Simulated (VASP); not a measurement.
# GaN (Imm2) in VASP: further runs

Runs on GaN. Level: PBE. Tasks: single point.

Everything below comes from runs of VASP 6.6.1. Logs are shortened: lines on timing, memory, paths and dates and some standing lists are left out, and cuts for length are marked.

## Step 1: The cell of the first run

The structure is orthorhombic, space group Imm2 (No. 44). Conventional cell: a = 3.216 Å, b = 3.216 Å, c = 4.548 Å, α = 90.00°, β = 90.00°, γ = 90.00°. Within 2.3 Å of Ga (site symmetry mm2) lie 4 N at 1.75 to 2.26 Å. Within 2.3 Å of N (site symmetry mm2) lie 4 Ga at 1.75 to 2.26 Å.

## Step 2: Single point, PBE (atom 2 (N) moved by (+0.000, -0.450) A along [1 1 0] and z)

Contents of INCAR:

```
SYSTEM = GaN
PREC     = Accurate       ! precision mode
ENCUT    = 520            ! plane-wave cutoff, eV
EDIFF    = 1E-6           ! SCF threshold, eV
ISMEAR   = 0              ! smearing method
SIGMA    = 0.05           ! smearing width, eV
LREAL    = .False.        ! projectors in reciprocal space
LASPH    = .True.         ! aspherical terms in the spheres
NELM     = 100            ! most SCF steps
ALGO     = Normal         ! electronic algorithm
ISIF     = 2              ! what is computed and relaxed
LWAVE    = .False.        ! write WAVECAR
LCHARG   = .False.        ! write CHGCAR
GGA      = PE             ! functional
NBANDS   = 16             ! bands
```

Contents of KPOINTS:

```
regular mesh
0
Gamma
  10 10 10
  0 0 0
```

Contents of POSCAR:

```
GaN
1.0
    0.0000000000      2.2742384928      2.2742384928
    2.2742384928      0.0000000000      2.2742384928
    2.2742384928      2.2742384928      0.0000000000
Ga N
1 1
Direct
    0.0000000000      0.0000000000      0.0000000000
    0.6510657850      0.6510657850      0.8489342150
```

Potentials or basis: VASP PAW PBE potentials, release 64 (Ga_d, N).

Command:

```bash
$ cat potpaw_PBE.64/Ga_d/POTCAR potpaw_PBE.64/N/POTCAR > POTCAR
$ mpirun -np 1 vasp_std > vasp.out
```

OUTCAR:

```text
SYSTEM = GaN
   PREC = Accurate
   ENCUT = 520
   EDIFF = 1E-6
   ISMEAR = 0
   LREAL = .False.
   LASPH = .True.
   NELM = 100
   ISIF = 2
   GGA = PE

 ion  position               nearest neighbor table
   1  0.000  0.000  0.000-   2 1.75   2 1.75   2 2.26   2 2.26
   2  0.651  0.651  0.849-   1 1.75   1 1.75   1 2.26   1 2.26

  LATTYP: Found a face centered cubic cell.
 ALAT       =     4.5484769856

  Lattice vectors:

 A1 = (   0.0000000000,   2.2742384928,   2.2742384928)
 A2 = (   2.2742384928,   0.0000000000,   2.2742384928)
 A3 = (   2.2742384928,   2.2742384928,   0.0000000000)

Analysis of symmetry for initial positions (statically):
=====================================================================
 Subroutine PRICEL returns:
 Original cell was already a primitive cell.

 Routine SETGRP: Setting up the symmetry group for a
 face centered cubic supercell.

 Subroutine GETGRP returns: Found  4 space group operations
 (whereof  4 operations were pure point group operations)
 out of a pool of 48 trial point group operations.

The static configuration has the point symmetry C_2v.

Analysis of symmetry for dynamics (positions and initial velocities):
=====================================================================
 Subroutine PRICEL returns:
 Original cell was already a primitive cell.

 Routine SETGRP: Setting up the symmetry group for a
 face centered cubic supercell.

 Subroutine GETGRP returns: Found  4 space group operations
 (whereof  4 operations were pure point group operations)
 out of a pool of 48 trial point group operations.

The dynamic configuration has the point symmetry C_2v.

 Subroutine INISYM returns: Found  4 space group operations
 (whereof  4 operations are pure point group operations),
 and found     1 'primitive' translations

----------------------------------------------------------------------------------------

                                     Primitive cell

  volume of cell :      23.5255

  direct lattice vectors                    reciprocal lattice vectors
     0.000000000  2.274238493  2.274238493    -0.219853811  0.219853811  0.219853811
     2.274238493  0.000000000  2.274238493     0.219853811 -0.219853811  0.219853811
     2.274238493  2.274238493  0.000000000     0.219853811  0.219853811 -0.219853811

  length of vectors
     3.216258921  3.216258921  3.216258921     0.380797971  0.380797971  0.380797971

  position of ions in fractional coordinates (direct lattice)
     0.000000000  0.000000000  0.000000000
     0.651065785  0.651065785  0.848934215

  ion indices of the primitive-cell ions
   primitive index   ion index
                 1           1
                 2           2

----------------------------------------------------------------------------------------

 KPOINTS: regular mesh

Automatic generation of k-mesh.
 Grid dimensions read from file:
 generate k-points for:   10   10   10

 Generating k-lattice:

  Cartesian coordinates                     Fractional coordinates (reciprocal lattice)
    -0.021985381  0.021985381  0.021985381     0.100000000  0.000000000  0.000000000
     0.021985381 -0.021985381  0.021985381     0.000000000  0.100000000  0.000000000
     0.021985381  0.021985381 -0.021985381     0.000000000  0.000000000  0.100000000

  Length of vectors
     0.038079797  0.038079797  0.038079797

  Shift w.r.t. Gamma in fractional coordinates (k-lattice)
     0.000000000  0.000000000  0.000000000

 Subroutine IBZKPT returns following result:
 ===========================================

 Found    171 irreducible k-points:

 Following reciprocal coordinates:
            Coordinates               Weight
  0.000000  0.000000  0.000000      1.000000
  0.100000  0.000000  0.000000      4.000000
  0.000000  0.000000  0.100000      4.000000
  0.200000  0.000000  0.000000      4.000000
  0.000000  0.000000  0.200000      4.000000
  0.300000  0.000000  0.000000      4.000000
[... 16 lines left out ...]
  0.000000  0.400000  0.100000      8.000000
  0.100000  0.000000  0.400000      8.000000
 [... further k-points ...]
   k-points           NKPTS =    171   k-points in BZ     NKDIM =    171   number of bands    NBANDS=     16
   number of dos      NEDOS =    301   number of ions     NIONS =      2
   total plane-waves  NPLWV =  13824
   dimension x,y,z NGX =    24 NGY =   24 NGZ =   24
   dimension x,y,z NGXF=    48 NGYF=   48 NGZF=   48
   ions per type =               1   1
   NGX,Y,Z   is equivalent  to a cutoff of  12.41, 12.41, 12.41 a.u.
   NGXF,Y,Z  is equivalent  to a cutoff of  24.81, 24.81, 24.81 a.u.
 SYSTEM =  GaN
   PREC   = accura    normal or accurate (medium, high low for compatibility)
   ISTART =      0    job   : 0-new  1-cont  2-samecut
   ICHARG =      2    charge: 1-file 2-atom 10-const
   ISPIN  =      1    spin polarized calculation?
   LNONCOLLINEAR =      F non collinear calculations
   LSORBIT =      F    spin-orbit coupling
   LASPH  =      T    aspherical Exc in radial PAW
   ENCUT  =  520.0 eV  38.22 Ry    6.18 a.u.   5.98  5.98  5.98*2*pi/ulx,y,z
   NELM   =    100;   NELMIN=  2; NELMDL= -5     # of ELM steps
   EDIFF  = 0.1E-05   stopping-criterion for ELM
   LREAL  =      F    real-space projection
   EDIFFG = 0.1E-04   stopping-criterion for IOM
   NSW    =      0    number of steps for IOM
   IBRION =     -1    ionic relax: 0-MD 1-quasi-New 2-CG
   NFREE  =      0    steps in history (QN), initial steepest desc. (CG)
   ISIF   =      2    stress and relaxation
   ISYM   =      2    0-nonsym 1-usesym 2-fastsym
   POTIM  = 0.5000    time-step for ionic-motion
   TEBEG  =    0.0;   TEEND  =   0.0 temperature during run
   PSTRESS=    0.0 pullay stress
   NELECT =      18.0000    total number of electrons
   NUPDOWN=      -1.0000    fix difference up-down
   EMIN   =  10.00;   EMAX   =-10.00  energy-range for DOS
   EFERMI =   0.00;   METHOD = LEGACY
   ISMEAR =     0;   SIGMA  =   0.05  broadening in eV -4-tet -1-fermi 0-gaus
   EFERMI_NEDOS =   21; number of points for ismear=-14 and -15
   IALGO  =     38    algorithm
   IMIX   =      4    mixing-type and parameters
     AMIX     =   0.40;   BMIX     =  1.00
     AMIX_MAG =   1.60;   BMIX_MAG =  1.00
  volume/ion in A,a.u.               =      11.76        79.38
  Fermi-wavevector in a.u.,A,eV,Ry     =   1.497337  2.829557 30.504523  2.242019
  Thomas-Fermi vector in A             =   2.609238
   LORBIT       =      0    0 simple, 1 ext, 2 COOP (PROOUT), +10 PAW based schemes
   GGA     = PE    functional components
   LHFCALC =     F    Hartree Fock is set to
   AEXX    =    0.0000 exact exchange contribution
   IVDW    =     0    specifies the selected vdW correction
   LEPSILON=     F    determine dielectric tensor
   LRPA    =     F    only Hartree local field effects (RPA)
 non-spin polarized calculation
 Gauss-broadening in eV      SIGMA  =   0.05
  energy-cutoff  :      520.00
  volume of cell :       23.53
 maximum number of plane-waves:       644
   NGX = 11   NGY = 11   NGZ = 11

 number of electron      17.9999986 magnetization

 Free energy of the ion-electron system (eV)
  ---------------------------------------------------
  ext. energy  EPLUGINS =         0.00000000
  ---------------------------------------------------
  free energy    TOTEN  =       -11.15121296 eV

  energy without entropy =      -11.15121296  energy(sigma->0) =      -11.15121296

 E-fermi :   5.5492     XC(G=0): -11.5165

 val. band max:        5.3285631656   @ k =   0.0000   0.0000   0.0000
 cond. band min:       6.6409062397   @ k =   0.0000   0.0000   0.0000
 fundamental gap:      1.3123430741
 Fermi energy:         5.5491874563

 k-point     1 :       0.0000    0.0000    0.0000
  band No.  band energies     occupation
      1     -11.3786      2.00000
      2      -8.8427      2.00000
      3      -8.6567      2.00000
      4      -8.5181      2.00000
      5      -8.4238      2.00000
      6      -8.2495      2.00000
[... 8 lines left out ...]
     15      22.1335      0.00000
     16      23.8740      0.00000

 k-point     2 :       0.1000    0.0000    0.0000
  band No.  band energies     occupation
      1     -11.2551      2.00000
      2      -8.8519      2.00000
      3      -8.6473      2.00000
      4      -8.5212      2.00000
      5      -8.4293      2.00000
      6      -8.1940      2.00000
[... 8 lines left out ...]
     15      21.7992      0.00000
     16      22.4766      0.00000

 k-point     3 :       0.0000    0.0000    0.1000
  band No.  band energies     occupation
      1     -11.3067      2.00000
      2      -8.8313      2.00000
      3      -8.6572      2.00000
      4      -8.5156      2.00000
      5      -8.4245      2.00000
      6      -8.1801      2.00000
[... 8 lines left out ...]
     15      22.3938      0.00000
     16      22.6999      0.00000

 k-point     4 :       0.2000    0.0000    0.0000
  band No.  band energies     occupation
      1     -10.9225      2.00000
      2      -8.8625      2.00000
      3      -8.6274      2.00000
      4      -8.5272      2.00000
      5      -8.4386      2.00000
      6      -8.0270      2.00000
[... 8 lines left out ...]
     15      21.2423      0.00000
     16      21.4592      0.00000

 k-point     5 :       0.0000    0.0000    0.2000
  band No.  band energies     occupation
      1     -11.1271      2.00000
      2      -8.8031      2.00000
      3      -8.6584      2.00000
      4      -8.5076      2.00000
      5      -8.4243      2.00000
      6      -7.9506      2.00000
[... 8 lines left out ...]
     15      21.8398      0.00000
     16      22.2363      0.00000

 k-point     6 :       0.3000    0.0000    0.0000
  band No.  band energies     occupation
      1     -10.5073      2.00000
      2      -8.8389      2.00000
      3      -8.6164      2.00000
      4      -8.5264      2.00000
      5      -8.4360      2.00000
      6      -7.7363      2.00000
[... 8 lines left out ...]
     15      21.4804      0.00000
     16      22.1336      0.00000
[... 267 lines left out ...]
 k-point    21 :       0.1000    0.1000   -0.2000
  band No.  band energies     occupation
      1     -10.9535      2.00000
      2      -8.7621      2.00000
      3      -8.6301      2.00000
      4      -8.5220      2.00000
      5      -8.4056      2.00000
      6      -7.6229      2.00000
[... 8 lines left out ...]
     15      22.1558      0.00000
     16      23.6928      0.00000

 k-point    22 :       0.4000    0.1000    0.0000
  band No.  band energies     occupation
      1     -10.3803      2.00000
      2      -8.8006      2.00000
      3      -8.5970      2.00000
      4      -8.5542      2.00000
      5      -8.4081      2.00000
      6      -7.2771      2.00000
[... 8 lines left out ...]
     15      21.9815      0.00000
     16      24.4998      0.00000

 k-point    23 :       0.0000    0.4000    0.1000
  band No.  band energies     occupation
      1     -10.2100      2.00000
      2      -8.7825      2.00000
      3      -8.6163      2.00000
      4      -8.4996      2.00000
      5      -8.4457      2.00000
      6      -7.4550      2.00000
[... 8 lines left out ...]
     15      22.7394      0.00000
     16      23.7065      0.00000

 k-point    24 :       0.1000    0.0000    0.4000
  band No.  band energies     occupation
      1     -10.7419      2.00000
      2      -8.7786      2.00000
      3      -8.6514      2.00000
      4      -8.4863      2.00000
      5      -8.4285      2.00000
      6      -7.1417      2.00000
[... 8 lines left out ...]
     15      21.9468      0.00000
     16      25.5759      0.00000

 [... further k-points ...]

------------------------ aborting loop because EDIFF is reached ----------------------------------------

  FORCE on cell =-STRESS in cart. coord.  units (eV):
  Direction    XX          YY          ZZ          XY          YZ          ZX
  --------------------------------------------------------------------------------------
  -------------------------------------------------------------------------------------
  Total        3.3569976      3.3569976      0.2256040     -3.5074181      0.0000000      0.0000000
  in kB      228.6249374    228.6249374     15.3645364   -238.8691759      0.0000000      0.0000000
  external PRESSURE =     157.5381370 kB  Pullay stress =       0.0000000 kB

 VOLUME and BASIS-vectors are now :
 -----------------------------------------------------------------------------
  energy-cutoff  :      520.00
  volume of cell :       23.53
      direct lattice vectors                 reciprocal lattice vectors
     0.000000000  2.274238493  2.274238493    -0.219853811  0.219853811  0.219853811
     2.274238493  0.000000000  2.274238493     0.219853811 -0.219853811  0.219853811
     2.274238493  2.274238493  0.000000000     0.219853811  0.219853811 -0.219853811

 POSITION                                       TOTAL-FORCE (eV/Angst)
 -----------------------------------------------------------------------------------
      0.00000      0.00000      0.00000         0.000000      0.000000     -3.854845
      3.41136      3.41136      2.96136         0.000000      0.000000      3.854845
 -----------------------------------------------------------------------------------
    total drift:                               -0.000002     -0.000002      0.000382

  FREE ENERGIE OF THE ION-ELECTRON SYSTEM (eV)
  ---------------------------------------------------
  free  energy   TOTEN  =       -11.1512129581 eV

  energy  without entropy=      -11.1512129581  energy(sigma->0) =      -11.15121296
```

Run time: 57 s. Hardware: 1 thread of Intel Xeon 8259CL, shared host; peak memory 0.18 GiB.

Results:

```
Free energy            : -11.1512 eV
Pressure               : 15.8 GPa
Largest force          : 3.855 eV/Å
Band gap on the k mesh : 1.31 eV
```

Forces on the atoms (eV/Å):
```
Ga   0.000  0.000 -3.855
N    0.000  0.000  3.855
```

Stress tensor (GPa, compression positive):
```
 22.86 -23.89   0.00
-23.89  22.86   0.00
  0.00   0.00   1.54
```

Levels at points of the mesh, in eV from the valence-band top:
| k point | band 6 | band 7 | band 8 | band 9 | band 10 | band 11 | band 12 | band 13 |
| --- | --- | --- | --- | --- | --- | --- | --- | --- |
| (0.00, 0.00, 0.00) | -13.58 | -1.78 | -0.07 | 0.00 | 1.31 | 9.83 | 10.13 | 11.37 |
| (0.50, 0.00, 0.00) | -12.42 | -7.92 | -1.71 | -0.45 | 4.25 | 8.08 | 8.57 | 12.32 |
| (0.00, 0.00, 0.50) | -12.08 | -6.43 | -2.53 | -0.39 | 3.76 | 7.66 | 8.73 | 11.46 |
| (0.50, 0.50, 0.00) | -11.48 | -5.95 | -3.78 | -2.51 | 2.73 | 6.53 | 10.66 | 12.44 |
| (0.00, 0.50, 0.50) | -12.15 | -6.74 | -2.53 | -2.38 | 2.47 | 5.35 | 10.71 | 13.86 |

Caveat: the cell differs from its parent crystal (atom 2 (N) moved by (+0.000, -0.450) A along [1 1 0] and z); the cell stands under pressure; forces of over 1 eV/Å act on the atoms, so gaps and moduli don't describe the material at rest.

## Step 3: Single point, PBE (atom 2 (N) moved by (+0.000, -0.225) A along [1 1 0] and z)

Contents of INCAR:

```
  ALGO = Normal
  EDIFF = 1E-6
  ENCUT = 520
  GGA = PE
  ISIF = 2
  ISMEAR = 0
  LASPH = T
  LCHARG = F
  LREAL = F
  LWAVE = F
  NBANDS = 16
  NELM = 60
  PREC = Accurate
  SIGMA = 0.05
```

Contents of KPOINTS:

```
k-points
0
Gamma
  10 10 10
```

POSCAR: that of step 2 with these lines changed.

```diff
@@ -9,2 +9,2 @@
     0.0000000000      0.0000000000      0.0000000000
-    0.6510657850      0.6510657850      0.8489342150
+    0.7005328925      0.7005328925      0.7994671075
```

Potentials or basis: VASP PAW PBE potentials, release 64 (Ga_d, N).

Command:

```bash
$ cat potpaw_PBE.64/Ga_d/POTCAR potpaw_PBE.64/N/POTCAR > POTCAR
$ mpirun -np 1 vasp_std > vasp.out
```

OUTCAR:

```text
EDIFF = 1E-6
   ENCUT = 520
   GGA = PE
   ISIF = 2
   ISMEAR = 0
   LASPH = T
   LREAL = F
   NELM = 60
   PREC = Accurate

 ion  position               nearest neighbor table
   1  0.000  0.000  0.000-   2 1.85   2 1.85   2 2.11   2 2.11
   2  0.701  0.701  0.799-   1 1.85   1 1.85   1 2.11   1 2.11

  LATTYP: Found a face centered cubic cell.
 ALAT       =     4.5484769856

  Lattice vectors:

 A1 = (   0.0000000000,   2.2742384928,   2.2742384928)
[... 642 lines left out ...]
------------------------ aborting loop because EDIFF is reached ----------------------------------------

  FORCE on cell =-STRESS in cart. coord.  units (eV):
  Direction    XX          YY          ZZ          XY          YZ          ZX
  --------------------------------------------------------------------------------------
  -------------------------------------------------------------------------------------
  Total        0.9292322      0.9292322      0.0909214     -1.6412864      0.0000000      0.0000000
  in kB       63.2844231     63.2844231      6.1921112   -111.7781590      0.0000000      0.0000000
  external PRESSURE =      44.2536525 kB  Pullay stress =       0.0000000 kB

 VOLUME and BASIS-vectors are now :
 -----------------------------------------------------------------------------
  energy-cutoff  :      520.00
  volume of cell :       23.53
      direct lattice vectors                 reciprocal lattice vectors
     0.000000000  2.274238493  2.274238493    -0.219853811  0.219853811  0.219853811
     2.274238493  0.000000000  2.274238493     0.219853811 -0.219853811  0.219853811
     2.274238493  2.274238493  0.000000000     0.219853811  0.219853811 -0.219853811

 POSITION                                       TOTAL-FORCE (eV/Angst)
 -----------------------------------------------------------------------------------
      0.00000      0.00000      0.00000         0.000000      0.000000     -2.380938
      3.41136      3.41136      3.18636         0.000000      0.000000      2.380938
 -----------------------------------------------------------------------------------
    total drift:                                0.000000      0.000000      0.000298

  FREE ENERGIE OF THE ION-ELECTRON SYSTEM (eV)
  ---------------------------------------------------
  free  energy   TOTEN  =       -11.8767172035 eV

  energy  without entropy=      -11.8767172035  energy(sigma->0) =      -11.87671720
```

Run time: 61 s. Hardware: 1 thread of Intel Xeon 8259CL, shared host; peak memory 0.19 GiB.

Results:

```
Free energy            : -11.8767 eV
Pressure               : 4.4 GPa
Largest force          : 2.381 eV/Å
Band gap on the k mesh : 1.28 eV
```

Forces on the atoms (eV/Å):
```
Ga   0.000  0.000 -2.381
N    0.000  0.000  2.381
```

Stress tensor (GPa, compression positive):
```
  6.33 -11.18   0.00
-11.18   6.33   0.00
  0.00   0.00   0.62
```

Levels at points of the mesh, in eV from the valence-band top:
| k point | band 5 | band 6 | band 7 | band 8 | band 9 | band 10 | band 11 | band 12 | band 13 | band 14 |
| --- | --- | --- | --- | --- | --- | --- | --- | --- | --- | --- |
| (0.00, 0.00, 0.00) | -13.52 | -13.49 | -0.89 | -0.16 | 0.00 | 1.28 | 9.75 | 9.83 | 10.46 | 16.79 |
| (0.50, 0.00, 0.00) | -13.45 | -12.16 | -7.56 | -1.61 | -0.76 | 4.32 | 8.27 | 9.21 | 11.20 | 14.88 |
| (0.00, 0.00, 0.50) | -13.46 | -12.16 | -6.73 | -1.79 | -0.70 | 3.93 | 8.12 | 9.02 | 10.74 | 14.97 |
| (0.50, 0.50, 0.00) | -13.42 | -11.65 | -6.17 | -3.26 | -2.62 | 2.98 | 6.31 | 11.08 | 12.88 | 13.97 |
| (0.00, 0.50, 0.50) | -13.43 | -11.81 | -6.44 | -2.79 | -2.73 | 2.91 | 5.96 | 11.09 | 13.53 | 13.70 |

Caveat: the cell differs from its parent crystal (atom 2 (N) moved by (+0.000, -0.225) A along [1 1 0] and z); the cell stands under pressure; forces of over 1 eV/Å act on the atoms, so gaps and moduli don't describe the material at rest.
